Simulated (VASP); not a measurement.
# WS2 (Cm) in VASP: a series of runs

The runs below take WS2 through single point, with PBE+D3(BJ).

Everything below comes from runs of VASP 6.6.1. Logs are shortened: lines on timing, memory, paths and dates and some standing lists are left out, and cuts for length are marked.

## Step 1: The cell of the first run

Symmetry: Cm, No. 8, monoclinic system. The conventional cell has a = 5.463 Å, b = 3.154 Å, c = 12.140 Å, α = 90.00°, β = 90.00°, γ = 90.00°. Within 2.5 Å of W (site symmetry m) lie 4 S at 1.91 to 2.39 Å. Within 3.0 Å of W (site symmetry m) lie 6 S at 2.08 to 2.91 Å. S (site symmetry m) has 3 W at 2.53 to 2.91 Å and 7 S at 3.15 Å within 3.3 Å. Within 3.2 Å of S (site symmetry m) lie 3 W at 2.39 to 2.79 Å and 7 S at 3.15 Å. S (site symmetry m) has 3 W at 2.08 to 2.53 Å within 2.8 Å. Within 2.5 Å of S (site symmetry m) lie 3 W at 1.91 to 2.39 Å.

## Step 2: Single point, PBE+D3(BJ)

Contents of INCAR:

```
SYSTEM = WS2
PREC = Accurate
ENCUT = 520
EDIFF = 1E-6
ISMEAR = 0
SIGMA = 0.05
LREAL = .False.
LASPH = .True.
NELM = 60
ALGO = Normal
ISIF = 2
LWAVE = .False.
LCHARG = .False.
GGA = PE
IVDW = 12
NBANDS = 35
```

Contents of KPOINTS:

```
Automatic mesh
0
Gamma
  12 12 4
  0 0 0
```

Contents of POSCAR:

```
WS2
1.0
    3.1542063626      0.0000000000      0.0000000000
   -1.5771031813      2.7316228388      0.0000000000
    0.0000000000      0.0000000000     12.1399047294
W S
2 4
Direct
    0.3333333333      0.6666666667      0.2500000000
    0.6666666667      0.3333333333      0.7500000000
    0.4717900306      0.7358950153      0.5933480087
    0.8051233640      0.4025616820      0.0933480087
    0.4717900306      0.7358950153      0.8527732485
    0.8051233640      0.4025616820      0.3527732485
```

Potentials or basis: VASP PAW PBE potentials, release 64 (W_sv, S).

Run with:

```console
$ cat potpaw_PBE.64/W_sv/POTCAR potpaw_PBE.64/S/POTCAR > POTCAR
$ mpirun -np 1 vasp_std > vasp.out
```

OUTCAR:

```text
SYSTEM = WS2
   PREC = Accurate
   ENCUT = 520
   EDIFF = 1E-6
   ISMEAR = 0
   LREAL = .False.
   LASPH = .True.
   NELM = 60
   ISIF = 2
   GGA = PE
   IVDW = 12
 IVDW          = 12

 ion  position               nearest neighbor table
   1  0.333  0.667  0.250-   6 1.91   4 2.39   6 2.39   6 2.39   4 2.79   4 2.79
   2  0.667  0.333  0.750-   5 2.08   5 2.08   3 2.53   3 2.53   5 2.53   3 2.91
   3  0.472  0.736  0.593-   2 2.53   2 2.53   2 2.91
   4  0.805  0.403  0.093-   1 2.39   1 2.79   1 2.79
   5  0.472  0.736  0.853-   2 2.08   2 2.08   2 2.53
   6  0.805  0.403  0.353-   1 1.91   1 2.39   1 2.39

  LATTYP: Found a hexagonal cell.
 ALAT       =     3.1542063626
 C/A-ratio  =     3.8487985039

  Lattice vectors:

 A1 = (   3.1542063626,   0.0000000000,   0.0000000000)
 A2 = (  -1.5771031813,   2.7316228388,   0.0000000000)
 A3 = (   0.0000000000,   0.0000000000,  12.1399047294)

Analysis of symmetry for initial positions (statically):
=====================================================================
 Subroutine PRICEL returns:
 Original cell was already a primitive cell.

 Routine SETGRP: Setting up the symmetry group for a
 hexagonal supercell.

 Subroutine GETGRP returns: Found  2 space group operations
 (whereof  2 operations were pure point group operations)
 out of a pool of 24 trial point group operations.

The static configuration has the point symmetry C_1h.

Analysis of symmetry for dynamics (positions and initial velocities):
=====================================================================
 Subroutine PRICEL returns:
 Original cell was already a primitive cell.

 Routine SETGRP: Setting up the symmetry group for a
 hexagonal supercell.

 Subroutine GETGRP returns: Found  2 space group operations
 (whereof  2 operations were pure point group operations)
 out of a pool of 24 trial point group operations.

The dynamic configuration has the point symmetry C_1h.

 Subroutine INISYM returns: Found  2 space group operations
 (whereof  2 operations are pure point group operations),
 and found     1 'primitive' translations

----------------------------------------------------------------------------------------

                                     Primitive cell

  volume of cell :     104.5987

  direct lattice vectors                    reciprocal lattice vectors
     3.154206363  0.000000000  0.000000000     0.317036961  0.183041375  0.000000000
    -1.577103181  2.731622839  0.000000000     0.000000000  0.366082750  0.000000000
     0.000000000  0.000000000 12.139904729     0.000000000  0.000000000  0.082372969

  length of vectors
     3.154206363  3.154206363 12.139904729     0.366082750  0.366082750  0.082372969

  position of ions in fractional coordinates (direct lattice)
     0.333333333  0.666666667  0.250000000
     0.666666667  0.333333333  0.750000000
     0.471790031  0.735895015  0.593348009
     0.805123364  0.402561682  0.093348009
     0.471790031  0.735895015  0.852773249
     0.805123364  0.402561682  0.352773249

  ion indices of the primitive-cell ions
   primitive index   ion index
                 1           1
                 2           2
                 3           3
                 4           4
                 5           5
                 6           6

----------------------------------------------------------------------------------------

 KPOINTS: Automatic mesh

Automatic generation of k-mesh.
 Grid dimensions read from file:
 generate k-points for:   12   12    4

 Generating k-lattice:

  Cartesian coordinates                     Fractional coordinates (reciprocal lattice)
     0.026419747  0.015253448  0.000000000     0.083333333  0.000000000  0.000000000
     0.000000000  0.030506896  0.000000000     0.000000000  0.083333333  0.000000000
     0.000000000  0.000000000  0.020593242     0.000000000  0.000000000  0.250000000

  Length of vectors
     0.030506896  0.030506896  0.020593242

  Shift w.r.t. Gamma in fractional coordinates (k-lattice)
     0.000000000  0.000000000  0.000000000

 Subroutine IBZKPT returns following result:
 ===========================================

 Found    164 irreducible k-points:

 Following reciprocal coordinates:
            Coordinates               Weight
  0.000000  0.000000  0.000000      1.000000
  0.083333  0.000000  0.000000      2.000000
  0.000000  0.083333  0.000000      4.000000
  0.166667  0.000000  0.000000      2.000000
  0.000000  0.166667  0.000000      4.000000
  0.250000  0.000000  0.000000      2.000000
[... 16 lines left out ...]
 -0.083333  0.416667  0.000000      4.000000
 -0.416667  0.333333  0.000000      4.000000
 [... further k-points ...]
   k-points           NKPTS =    164   k-points in BZ     NKDIM =    164   number of bands    NBANDS=     35
   number of dos      NEDOS =    301   number of ions     NIONS =      6
   total plane-waves  NPLWV =  51840
   dimension x,y,z NGX =    24 NGY =   24 NGZ =   90
   dimension x,y,z NGXF=    48 NGYF=   48 NGZF=  180
   ions per type =               2   4
   NGX,Y,Z   is equivalent  to a cutoff of  12.65, 12.65, 12.32 a.u.
   NGXF,Y,Z  is equivalent  to a cutoff of  25.30, 25.30, 24.65 a.u.
 SYSTEM =  WS2
   PREC   = accura    normal or accurate (medium, high low for compatibility)
   ISTART =      0    job   : 0-new  1-cont  2-samecut
   ICHARG =      2    charge: 1-file 2-atom 10-const
   ISPIN  =      1    spin polarized calculation?
   LNONCOLLINEAR =      F non collinear calculations
   LSORBIT =      F    spin-orbit coupling
   LASPH  =      T    aspherical Exc in radial PAW
   ENCUT  =  520.0 eV  38.22 Ry    6.18 a.u.   5.86  5.86 22.57*2*pi/ulx,y,z
   NELM   =     60;   NELMIN=  2; NELMDL= -5     # of ELM steps
   EDIFF  = 0.1E-05   stopping-criterion for ELM
   LREAL  =      F    real-space projection
   EDIFFG = 0.1E-04   stopping-criterion for IOM
   NSW    =      0    number of steps for IOM
   IBRION =     -1    ionic relax: 0-MD 1-quasi-New 2-CG
   NFREE  =      0    steps in history (QN), initial steepest desc. (CG)
   ISIF   =      2    stress and relaxation
   ISYM   =      2    0-nonsym 1-usesym 2-fastsym
   POTIM  = 0.5000    time-step for ionic-motion
   TEBEG  =    0.0;   TEEND  =   0.0 temperature during run
   PSTRESS=    0.0 pullay stress
   NELECT =      52.0000    total number of electrons
   NUPDOWN=      -1.0000    fix difference up-down
   EMIN   =  10.00;   EMAX   =-10.00  energy-range for DOS
   EFERMI =   0.00;   METHOD = LEGACY
   ISMEAR =     0;   SIGMA  =   0.05  broadening in eV -4-tet -1-fermi 0-gaus
   EFERMI_NEDOS =   21; number of points for ismear=-14 and -15
   IALGO  =     38    algorithm
   IMIX   =      4    mixing-type and parameters
     AMIX     =   0.40;   BMIX     =  1.00
     AMIX_MAG =   1.60;   BMIX_MAG =  1.00
  volume/ion in A,a.u.               =      17.43       117.64
  Fermi-wavevector in a.u.,A,eV,Ry     =   1.296882  2.450752 22.883690  1.681904
  Thomas-Fermi vector in A             =   2.428310
   LORBIT       =      0    0 simple, 1 ext, 2 COOP (PROOUT), +10 PAW based schemes
   GGA     = PE    functional components
   LHFCALC =     F    Hartree Fock is set to
   AEXX    =    0.0000 exact exchange contribution
   IVDW    =    12    specifies the selected vdW correction
   LEPSILON=     F    determine dielectric tensor
   LRPA    =     F    only Hartree local field effects (RPA)
 non-spin polarized calculation
 Gauss-broadening in eV      SIGMA  =   0.05
  energy-cutoff  :      520.00
  volume of cell :      104.60
 maximum number of plane-waves:      2841
   NGX = 11   NGY = 11   NGZ = 45

 number of electron      51.9999998 magnetization

 Free energy of the ion-electron system (eV)
  ---------------------------------------------------
  ext. energy  EPLUGINS =         0.00000000
  ---------------------------------------------------
  free energy    TOTEN  =       -40.26036231 eV

  energy without entropy =      -40.25908466  energy(sigma->0) =      -40.25972349

 E-fermi :   7.9629     XC(G=0): -11.0518

 val. band max:        7.9541362500   @ k =   0.0000   0.0000   0.2500
 cond. band min:       7.9638050380   @ k =   0.1667   0.1667   0.0000
 fundamental gap:      0.0096687880
 Fermi energy:         7.9628660702

 k-point     1 :       0.0000    0.0000    0.0000
  band No.  band energies     occupation
      1     -66.8592      2.00000
      2     -66.7472      2.00000
      3     -31.4348      2.00000
      4     -31.2941      2.00000
      5     -31.1878      2.00000
      6     -30.9554      2.00000
[... 27 lines left out ...]
     34      12.5689      0.00000
     35      13.7940      0.00000

 k-point     2 :       0.0833    0.0000    0.0000
  band No.  band energies     occupation
      1     -66.8579      2.00000
      2     -66.7458      2.00000
      3     -31.4425      2.00000
      4     -31.2912      2.00000
      5     -31.1937      2.00000
      6     -30.9716      2.00000
[... 27 lines left out ...]
     34      12.6168      0.00000
     35      13.7895      0.00000

 k-point     3 :       0.0000    0.0833    0.0000
  band No.  band energies     occupation
      1     -66.8578      2.00000
      2     -66.7458      2.00000
      3     -31.4369      2.00000
      4     -31.2910      2.00000
      5     -31.2116      2.00000
      6     -30.9619      2.00000
[... 27 lines left out ...]
     34      12.5315      0.00000
     35      13.9848      0.00000
[... 723 lines left out ...]
 k-point    23 :      -0.0833    0.4167    0.0000
  band No.  band energies     occupation
      1     -66.8409      2.00000
      2     -66.7299      2.00000
      3     -31.5373      2.00000
      4     -31.4874      2.00000
      5     -31.2326      2.00000
      6     -31.0930      2.00000
[... 27 lines left out ...]
     34      12.4733      0.00000
     35      13.3031      0.00000

 k-point    24 :      -0.4167    0.3333    0.0000
  band No.  band energies     occupation
      1     -66.8412      2.00000
      2     -66.7297      2.00000
      3     -31.5179      2.00000
      4     -31.5007      2.00000
      5     -31.2368      2.00000
      6     -31.0867      2.00000
[... 27 lines left out ...]
     34      12.4152      0.00000
     35      13.3462      0.00000

 [... further k-points ...]

------------------------ aborting loop because EDIFF is reached ----------------------------------------

 Edisp (eV)   -2.61434

 E8    (eV) :    -1.0996

  FORCE on cell =-STRESS in cart. coord.  units (eV):
  Direction    XX          YY          ZZ          XY          YZ          ZX
  --------------------------------------------------------------------------------------
  -------------------------------------------------------------------------------------
  Total      14.15279    13.55964    15.36368     0.51369    -7.20469   -12.47889
  in kB     216.78373   207.69809   235.33135     7.86839  -110.35697  -191.14389
  external pressure =      219.94 kB  Pullay stress =        0.00 kB

 VOLUME and BASIS-vectors are now :
 -----------------------------------------------------------------------------
  energy-cutoff  :      520.00
  volume of cell :      104.60
      direct lattice vectors                 reciprocal lattice vectors
     3.154206363  0.000000000  0.000000000     0.317036961  0.183041375  0.000000000
    -1.577103181  2.731622839  0.000000000     0.000000000  0.366082750  0.000000000
     0.000000000  0.000000000 12.139904729     0.000000000  0.000000000  0.082372969

 POSITION                                       TOTAL-FORCE (eV/Angst)
 -----------------------------------------------------------------------------------
     -0.00000      1.82108      3.03498        10.023204      5.786900    -13.112991
      1.57710      0.91054      9.10493         5.731221      3.308922    -10.514370
      0.32754      2.01019      7.20319        -1.287248     -0.743193      2.033799
      1.90464      1.09965      1.13324        -0.957468     -0.552795      2.151699
      0.32754      2.01019     10.35259        -4.464077     -2.577336      8.491302
      1.90464      1.09965      4.28263        -9.045632     -5.222498     10.950561
 -----------------------------------------------------------------------------------
    total drift:                                0.000520      0.000301     -0.000965

  FREE ENERGIE OF THE ION-ELECTRON SYSTEM (eV)
  ---------------------------------------------------
  free  energy   TOTEN  =       -42.8747046196 eV

  energy  without entropy=      -42.8734269754  energy(sigma->0) =      -42.87406580
```

It took 4.7 min on 1 thread of AMD EPYC 9R45 (Zen 5), shared host; peak memory 0.53 GiB.

What came out:

| Property | Result |
| --- | --- |
| Free energy | -42.8747 eV |
| Pressure | 22.0 GPa |
| Largest force | 17.490 eV/Å |
| Band gap on the k mesh | zero (bands 26 and 27 overlap by 0.25 eV) |
| Dispersion energy per atom | -0.436 eV |

Forces on the atoms (eV/Å):
```
W    10.023   5.787 -13.113
W     5.731   3.309 -10.514
S    -1.287  -0.743   2.034
S    -0.957  -0.553   2.152
S    -4.464  -2.577   8.491
S    -9.046  -5.222  10.951
```

Caveat: the cell differs from its parent crystal (all S atoms moved -0.500 Å, as atom 3 towards its neighbour atom 2 (W) at 2.407 Å); the cell stands under pressure; spin-orbit coupling is left out, which moves the levels of the heavy elements; forces of over 1 eV/Å act on the atoms, so gaps and moduli don't describe the material at rest.

(Part 1 of 2 ends here.)

The gap in the log of VASP goes by the Fermi energy; the results here count the filled bands.